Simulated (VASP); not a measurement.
# BiW in VASP: notebook

Runs on BiW. Level: PBE. Tasks: relaxation of shape and atoms at fixed volume, single point.

All numbers are computed with VASP 6.6.1; they aren't measurements. Logs are shortened: lines on timing, memory, paths and dates and some standing lists are left out, and cuts for length are marked.

## Step 1: The cell of the first run

Symmetry: P6_3/mmc, No. 194, hexagonal system. Conventional cell: a = 4.554 Å, b = 4.554 Å, c = 5.106 Å, α = 90.00°, β = 90.00°, γ = 120.00°. Within 3.4 Å of W (site symmetry -3m) lie 2 W at 2.55 Å and 6 Bi at 2.92 Å. Within 3.8 Å of Bi (site symmetry -6m2) lie 6 W at 2.92 Å and 6 Bi at 3.66 Å.

## Step 2: Relaxation of shape and atoms at fixed volume, PBE (22.92 Å³/atom)

INCAR reads:

```
SYSTEM = BiW
PREC = Accurate ; ENCUT = 600
EDIFF = 1E-6 ; ISMEAR = 0
SIGMA = 0.05 ; LREAL = .FALSE.
LASPH = .TRUE. ; NELM = 80
ALGO = Fast ; ISIF = 4
LWAVE = .FALSE. ; LCHARG = .FALSE.
GGA = PE ; IBRION = 2
NSW = 60 ; EDIFFG = -0.01
```

KPOINTS reads:

```
Automatic mesh
0
G
  10 10 6
  0 0 0
```

POSCAR reads:

```
BiW
1.0
    4.5535741205      0.0000000000      0.0000000000
   -2.2767870602      3.9435108664      0.0000000000
    0.0000000000      0.0000000000      5.1057889474
W Bi
2 2
Direct
    0.0000000000      0.0000000000      0.0000000000
    0.0000000000      0.0000000000      0.5000000000
    0.3333333333      0.6666666667      0.2500000000
    0.6666666667      0.3333333333      0.7500000000
```

Potentials or basis: VASP PAW PBE potentials, release 64 (W_sv, Bi_d).

Launch:

```console
cat potpaw_PBE.64/W_sv/POTCAR potpaw_PBE.64/Bi_d/POTCAR > POTCAR
mpirun -np 1 vasp_std > vasp.out
```

OUTCAR:

```text
SYSTEM = BiW
   PREC = Accurate
   ENCUT = 600
   EDIFF = 1E-6
   ISMEAR = 0
   LREAL = .FALSE.
   LASPH = .TRUE.
   NELM = 80
   ISIF = 4
   GGA = PE
   IBRION = 2
   NSW = 60
   EDIFFG = -0.01

 ion  position               nearest neighbor table
   1  0.000  0.000  0.000-   2 2.55   2 2.55   4 2.92   3 2.92   4 2.92   3 2.92   4 2.92   3 2.92

   2  0.000  0.000  0.500-   1 2.55   1 2.55   4 2.92   3 2.92   4 2.92   3 2.92   4 2.92   3 2.92

   3  0.333  0.667  0.250-   1 2.92   2 2.92   1 2.92   2 2.92   1 2.92   2 2.92   4 3.66   4 3.66
                             4 3.66   4 3.66   4 3.66   4 3.66
   4  0.667  0.333  0.750-   1 2.92   2 2.92   1 2.92   2 2.92   1 2.92   2 2.92   3 3.66   3 3.66
                             3 3.66   3 3.66   3 3.66   3 3.66

  LATTYP: Found a hexagonal cell.
 ALAT       =     4.5535741205
 C/A-ratio  =     1.1212706354

  Lattice vectors:

 A1 = (   4.5535741205,   0.0000000000,   0.0000000000)
 A2 = (  -2.2767870602,   3.9435108664,   0.0000000000)
 A3 = (   0.0000000000,   0.0000000000,   5.1057889474)

Analysis of symmetry for initial positions (statically):
=====================================================================
 Subroutine PRICEL returns:
 Original cell was already a primitive cell.

 Routine SETGRP: Setting up the symmetry group for a
 hexagonal supercell.

 Subroutine GETGRP returns: Found 24 space group operations
 (whereof 12 operations were pure point group operations)
 out of a pool of 24 trial point group operations.

The static configuration has the point symmetry D_3d.
 The point group associated with its full space group is D_6h.

Analysis of symmetry for dynamics (positions and initial velocities):
=====================================================================
 Subroutine PRICEL returns:
 Original cell was already a primitive cell.

 Routine SETGRP: Setting up the symmetry group for a
 hexagonal supercell.

 Subroutine GETGRP returns: Found 24 space group operations
 (whereof 12 operations were pure point group operations)
 out of a pool of 24 trial point group operations.

The dynamic configuration has the point symmetry D_3d.
 The point group associated with its full space group is D_6h.

 Subroutine INISYM returns: Found 24 space group operations
 (whereof 12 operations are pure point group operations),
 and found     1 'primitive' translations

----------------------------------------------------------------------------------------

                                     Primitive cell

  volume of cell :      91.6850

  direct lattice vectors                    reciprocal lattice vectors
     4.553574121  0.000000000  0.000000000     0.219607713  0.126790572  0.000000000
    -2.276787060  3.943510866  0.000000000     0.000000000  0.253581145  0.000000000
     0.000000000  0.000000000  5.105788947     0.000000000  0.000000000  0.195856117

  length of vectors
     4.553574121  4.553574121  5.105788947     0.253581145  0.253581145  0.195856117

  position of ions in fractional coordinates (direct lattice)
     0.000000000  0.000000000  0.000000000
     0.000000000  0.000000000  0.500000000
     0.333333333  0.666666667  0.250000000
     0.666666667  0.333333333  0.750000000

  ion indices of the primitive-cell ions
   primitive index   ion index
                 1           1
                 2           2
                 3           3
                 4           4

----------------------------------------------------------------------------------------

 KPOINTS: Automatic mesh

Automatic generation of k-mesh.
 Grid dimensions read from file:
 generate k-points for:   10   10    6

 Generating k-lattice:

  Cartesian coordinates                     Fractional coordinates (reciprocal lattice)
     0.021960771  0.012679057  0.000000000     0.100000000  0.000000000  0.000000000
     0.000000000  0.025358114  0.000000000     0.000000000  0.100000000  0.000000000
     0.000000000  0.000000000  0.032642686     0.000000000  0.000000000  0.166666667

  Length of vectors
     0.025358114  0.025358114  0.032642686

  Shift w.r.t. Gamma in fractional coordinates (k-lattice)
     0.000000000  0.000000000  0.000000000

 Subroutine IBZKPT returns following result:
 ===========================================

 Found     56 irreducible k-points:

 Following reciprocal coordinates:
            Coordinates               Weight
  0.000000  0.000000  0.000000      1.000000
  0.100000 -0.000000  0.000000      6.000000
  0.200000 -0.000000  0.000000      6.000000
  0.300000 -0.000000  0.000000      6.000000
  0.400000 -0.000000  0.000000      6.000000
  0.500000 -0.000000  0.000000      3.000000
[... 16 lines left out ...]
  0.300000  0.100000  0.166667     24.000000
  0.400000  0.100000  0.166667     24.000000
 [... further k-points ...]
   k-points           NKPTS =     56   k-points in BZ     NKDIM =     56   number of bands    NBANDS=     34
   number of dos      NEDOS =    301   number of ions     NIONS =      4
   total plane-waves  NPLWV =  54432
   dimension x,y,z NGX =    36 NGY =   36 NGZ =   42
   dimension x,y,z NGXF=    72 NGYF=   72 NGZF=   84
   ions per type =               2   2
   NGX,Y,Z   is equivalent  to a cutoff of  13.14, 13.14, 13.68 a.u.
   NGXF,Y,Z  is equivalent  to a cutoff of  26.29, 26.29, 27.35 a.u.
 SYSTEM =  BiW
   PREC   = accura    normal or accurate (medium, high low for compatibility)
   ISTART =      0    job   : 0-new  1-cont  2-samecut
   ICHARG =      2    charge: 1-file 2-atom 10-const
   ISPIN  =      1    spin polarized calculation?
   LNONCOLLINEAR =      F non collinear calculations
   LSORBIT =      F    spin-orbit coupling
   LASPH  =      T    aspherical Exc in radial PAW
   ENCUT  =  600.0 eV  44.10 Ry    6.64 a.u.   9.09  9.09 10.20*2*pi/ulx,y,z
   NELM   =     80;   NELMIN=  2; NELMDL= -5     # of ELM steps
   EDIFF  = 0.1E-05   stopping-criterion for ELM
   LREAL  =      F    real-space projection
   EDIFFG = -.1E-01   stopping-criterion for IOM
   NSW    =     60    number of steps for IOM
   IBRION =      2    ionic relax: 0-MD 1-quasi-New 2-CG
   NFREE  =      1    steps in history (QN), initial steepest desc. (CG)
   ISIF   =      4    stress and relaxation
   ISYM   =      2    0-nonsym 1-usesym 2-fastsym
   POTIM  = 0.5000    time-step for ionic-motion
   TEBEG  =    0.0;   TEEND  =   0.0 temperature during run
   PSTRESS=    0.0 pullay stress
   NELECT =      58.0000    total number of electrons
   NUPDOWN=      -1.0000    fix difference up-down
   EMIN   =  10.00;   EMAX   =-10.00  energy-range for DOS
   EFERMI =   0.00;   METHOD = LEGACY
   ISMEAR =     0;   SIGMA  =   0.05  broadening in eV -4-tet -1-fermi 0-gaus
   EFERMI_NEDOS =   21; number of points for ismear=-14 and -15
   IALGO  =     68    algorithm
   IMIX   =      4    mixing-type and parameters
     AMIX     =   0.40;   BMIX     =  1.00
     AMIX_MAG =   1.60;   BMIX_MAG =  1.00
  volume/ion in A,a.u.               =      22.92       154.68
  Fermi-wavevector in a.u.,A,eV,Ry     =   1.405351  2.655728 26.871652  1.975011
  Thomas-Fermi vector in A             =   2.527821
   LORBIT       =      0    0 simple, 1 ext, 2 COOP (PROOUT), +10 PAW based schemes
   GGA     = PE    functional components
   LHFCALC =     F    Hartree Fock is set to
   AEXX    =    0.0000 exact exchange contribution
   IVDW    =     0    specifies the selected vdW correction
   LEPSILON=     F    determine dielectric tensor
   LRPA    =     F    only Hartree local field effects (RPA)
 conjugate gradient relaxation of ions
 non-spin polarized calculation
 RMM-DIIS sequential band-by-band and
 Gauss-broadening in eV      SIGMA  =   0.05
  energy-cutoff  :      600.00
  volume of cell :       91.69
 maximum number of plane-waves:      3088
   NGX = 19   NGY = 19   NGZ = 21

--------------------------------------- Ionic step        1  -------------------------------------------

 number of electron      57.9999984 magnetization

 Free energy of the ion-electron system (eV)
  ---------------------------------------------------
  ext. energy  EPLUGINS =         0.00000000
  ---------------------------------------------------
  free energy    TOTEN  =       -29.66694969 eV

  energy without entropy =      -29.66301214  energy(sigma->0) =      -29.66498092

------------------------ aborting loop because EDIFF is reached ----------------------------------------

  FORCE on cell =-STRESS in cart. coord.  units (eV):
  Direction    XX          YY          ZZ          XY          YZ          ZX
  --------------------------------------------------------------------------------------
  -------------------------------------------------------------------------------------
  Total        2.7930569      2.7930569      3.5445460      0.0000000      0.0000000      0.0000000
  in kB       48.8081173     48.8081173     61.9402407      0.0000000      0.0000000      0.0000000
  external PRESSURE =      53.1854917 kB  Pullay stress =       0.0000000 kB
[... 61 lines left out ...]
  energy  without entropy=      -29.6652960835  energy(sigma->0) =      -29.66710313

--------------------------------------- Ionic step        3  -------------------------------------------

 number of electron      57.9999984 magnetization

 Free energy of the ion-electron system (eV)
  ---------------------------------------------------
  ext. energy  EPLUGINS =         0.00000000
  ---------------------------------------------------
  free energy    TOTEN  =       -29.66894499 eV

  energy without entropy =      -29.66531158  energy(sigma->0) =      -29.66712828

 E-fermi :   8.9518     XC(G=0): -11.5139

 val. band max:        8.9394155203   @ k =   0.3000   0.2000   0.5000
 cond. band min:       8.9582324268   @ k =   0.5000  -0.0000   0.5000
 fundamental gap:      0.0188169065
 Fermi energy:         8.9517722469

 k-point     1 :       0.0000    0.0000    0.0000
  band No.  band energies     occupation
      1     -64.7518      2.00000
      2     -64.6228      2.00000
      3     -29.6864      2.00000
      4     -29.0687      2.00000
      5     -29.0687      2.00000
      6     -28.8810      2.00000
[... 877 lines left out ...]
     33      11.6878      0.00000
     34      12.2240      0.00000

 [... further k-points ...]

------------------------ aborting loop because EDIFF is reached ----------------------------------------

  FORCE on cell =-STRESS in cart. coord.  units (eV):
  Direction    XX          YY          ZZ          XY          YZ          ZX
  --------------------------------------------------------------------------------------
  -------------------------------------------------------------------------------------
  Total        2.8940733      2.8940733      2.8989700      0.0000000      0.0000000      0.0000000
  in kB       50.5733592     50.5733592     50.6589279      0.0000000      0.0000000      0.0000000
  external PRESSURE =      50.6018821 kB  Pullay stress =       0.0000000 kB
[... 19 lines left out ...]
  FREE ENERGIE OF THE ION-ELECTRON SYSTEM (eV)
  ---------------------------------------------------
  free  energy   TOTEN  =       -29.6689449870 eV

  energy  without entropy=      -29.6653115783  energy(sigma->0) =      -29.66712828

 reached required accuracy - stopping structural energy minimisation
```

It took 2.9 min on 1 thread of Intel Xeon 6975P-C (Granite Rapids), shared host; peak memory 0.36 GiB.

What came out:

| Item | Value |
| --- | --- |
| Free energy | -29.6689 eV |
| Energy gained by relaxing | 0.5 meV/atom |
| Ionic steps | 3 |
| Pressure after relaxing | 5.1 GPa |
| Band gap on the k mesh | zero (bands 29 and 30 overlap by 1.50 eV) |

The path:
| step | energy change (eV) | largest force (eV/Å) | pressure (GPa) | volume (Å³) |
| --- | --- | --- | --- | --- |
| 1 | 0.0000 | 0.0000 | 5.32 | 91.69 |
| 2 | -0.0020 | 0.0000 | 5.04 | 91.69 |
| 3 | -0.0020 | 0.0000 | 5.06 | 91.69 |

Final structure:
```cif
data_structure
_symmetry_space_group_name_H-M 'P 1'
_symmetry_Int_Tables_number 1
_cell_length_a 4.5415
_cell_length_b 4.5415
_cell_length_c 5.1330
_cell_angle_alpha 90.000
_cell_angle_beta 90.000
_cell_angle_gamma 120.000
_cell_volume 91.69
loop_
_atom_site_label
_atom_site_type_symbol
_atom_site_fract_x
_atom_site_fract_y
_atom_site_fract_z
_atom_site_occupancy
W1 W 0.00000 0.00000 0.00000 1
W2 W 0.00000 0.00000 0.50000 1
Bi1 Bi 0.33333 0.66667 0.25000 1
Bi2 Bi 0.66667 0.33333 0.75000 1
```

Caveat: spin-orbit coupling is left out, which moves the levels of the heavy elements.

## Step 3: Relaxation of shape and atoms at fixed volume, PBE (23.40 Å³/atom)

This run uses another cell than the first one, of 23.40 Å³/atom.

INCAR reads:

```
SYSTEM = BiW
  PREC = Accurate
  ENCUT = 600
  EDIFF = 1E-6
  ISMEAR = 0
  SIGMA = 0.05
  LREAL = .FALSE.
  LASPH = .TRUE.
  NELM = 80
  ALGO = Fast
  ISIF = 4
  LWAVE = .FALSE.
  LCHARG = .FALSE.
  GGA = PE
  IBRION = 2
  NSW = 60
  EDIFFG = -0.01
```

KPOINTS is that of step 2.

POSCAR reads:

```
BiW
1.0
    4.5951582909      0.0000000000      0.0000000000
   -2.2975791454      3.9795238143      0.0000000000
    0.0000000000      0.0000000000      5.1182508749
W Bi
2 2
Direct
    0.0000000000      0.0000000000      0.0000000000
    0.0000000000      0.0000000000      0.5000000000
    0.3333333333      0.6666666667      0.2500000000
    0.6666666667      0.3333333333      0.7500000000
```

Potentials or basis: VASP PAW PBE potentials, release 64 (W_sv, Bi_d).

Launch:

```console
cat potpaw_PBE.64/W_sv/POTCAR potpaw_PBE.64/Bi_d/POTCAR > POTCAR
mpirun -np 1 vasp_std > vasp.out
```

Wall time 3.2 min (1 thread of Intel Xeon 6975P-C (Granite Rapids), shared host); peak memory 0.37 GiB.

The run converged. Its results:

```
Free energy               : -29.7133 eV
Energy gained by relaxing : 0.5 meV/atom
Ionic steps               : 2
Pressure after relaxing   : 2.4 GPa
Band gap on the k mesh    : zero (bands 29 and 30 overlap by 1.45 eV)
```

Step by step:
| step | energy change (eV) | largest force (eV/Å) | pressure (GPa) | volume (Å³) |
| --- | --- | --- | --- | --- |
| 1 | 0.0000 | 0.0000 | 2.68 | 93.60 |
| 2 | -0.0021 | 0.0000 | 2.40 | 93.60 |

Final structure:
```
CELL_PARAMETERS angstrom
4.58157 0.00000 0.00000
-2.29079 3.96776 0.00000
0.00000 0.00000 5.14864
ATOMIC_POSITIONS crystal
W 0.00000 0.00000 0.00000
W 0.00000 0.00000 0.50000
Bi 0.33333 0.66667 0.25000
Bi 0.66667 0.33333 0.75000
```

Levels at points of the mesh, in eV from the Fermi level:
| k point | band 27 | band 28 | band 29 | band 30 | band 31 | band 32 |
| --- | --- | --- | --- | --- | --- | --- |
| (0.00, 0.00, 0.00) | 0.25 | 0.25 | 0.36 | 0.36 | 2.52 | 3.01 |
| (0.50, 0.00, 0.00) | -1.52 | -1.48 | -0.83 | 0.64 | 0.79 | 1.15 |
| (0.00, 0.00, 0.50) | -0.56 | -0.56 | -0.56 | -0.56 | -0.18 | -0.18 |
| (0.50, 0.00, 0.50) | -0.03 | -0.03 | 0.01 | 0.01 | 0.09 | 0.09 |

Caveat: spin-orbit coupling is left out, which moves the levels of the heavy elements.

(Part 1 of 2 ends here.)

The gap in the log of VASP goes by the Fermi energy; the results here count the filled bands.